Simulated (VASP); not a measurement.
Write the native input for VASP 6.6.1 that does the following.

```yaml
Task: G0W0 quasiparticle levels
Functional: PBE
Potentials_or_basis: VASP PAW PBE potentials, release 64 (B_GW, N_GW)
Cutoff: 500 eV
k_mesh: 18 × 18 × 18
Occupations: gaussian, width 0.01 eV
Spin: no spin polarisation
Dipole_correction: no
GW_scheme: G0W0
GW_iterations: 1
Cutoff_of_the_response_function: 150
Frequency_points: 48
Empty_bands: 30
Further_INCAR_settings: ALGO = EVGW0; EDIFF = 1e-08; NBANDS = 34
```

The system is BN.

```
B N
1.0
     0.00000    1.80482    1.80482
     1.80482    0.00000    1.80482
     1.80482    1.80482    0.00000
B N
1 1
Direct
  0.00000 0.00000 0.00000
  0.25000 0.25000 0.25000
```

One way to write it, as run:

POSCAR

```
BN
1.0
    0.0000000000      1.8048245478      1.8048245478
    1.8048245478      0.0000000000      1.8048245478
    1.8048245478      1.8048245478      0.0000000000
B N
1 1
Direct
    0.0000000000      0.0000000000      0.0000000000
    0.2500000000      0.2500000000      0.2500000000
```

INCAR.step1

```
SYSTEM = BN
  PREC = Accurate
  ENCUT = 500
  EDIFF = 1E-8
  ISMEAR = 0
  SIGMA = 0.01
  LREAL = .False.
  LASPH = .True.
  NELM = 80
  ALGO = Normal
  LWAVE = .True.
  LCHARG = .False.
  GGA = PE
```

INCAR.step2

```
SYSTEM = BN
  PREC = Accurate
  ENCUT = 500
  EDIFF = 1E-8
  ISMEAR = 0
  SIGMA = 0.01
  LREAL = .False.
  LASPH = .True.
  NELM = 1
  ALGO = Exact
  LWAVE = .True.
  LCHARG = .False.
  GGA = PE
  NBANDS = 34
  LOPTICS = .True.
  ISTART = 1
```

INCAR.step3

```
SYSTEM = BN
  PREC = Accurate
  ENCUT = 500
  EDIFF = 1E-8
  ISMEAR = 0
  SIGMA = 0.01
  LREAL = .False.
  LASPH = .True.
  ALGO = EVGW0
  LWAVE = .False.
  LCHARG = .False.
  GGA = PE
  NELMGW = 1
  NBANDS = 34
  ENCUTGW = 150.0
  NOMEGA = 48
  PRECFOCK = Fast
  ISTART = 1
  NBANDSGW = 12
```

KPOINTS

```
Automatic mesh
0
Gamma
  18 18 18
  0 0 0
```

Potentials or basis: VASP PAW PBE potentials, release 64 (B_GW, N_GW).

Command:

```console
$ cat potpaw_PBE.64/B_GW/POTCAR potpaw_PBE.64/N_GW/POTCAR > POTCAR
$ cp INCAR.step1 INCAR
$ mpirun -np 1 vasp_std > vasp.out
$ cp INCAR.step2 INCAR
$ mpirun -np 1 vasp_std > vasp.out
$ cp INCAR.step3 INCAR
$ mpirun -np 1 vasp_std > vasp.out
```

It gave:

```
Quasiparticle gap                                   : 5.94 eV
Least direct quasiparticle gap                      : 10.97 eV
Band gap of the starting levels on the mesh         : 4.47 eV
Least direct gap of the starting levels on the mesh : 8.84 eV
```

Caveat: bands, screening cutoff and mesh are small and nothing is extrapolated, so the quasiparticle values aren't converged.

Run time: 3.3 h on 1 thread of Intel Xeon 8259CL, on a shared host, peak memory 8.5 GiB.
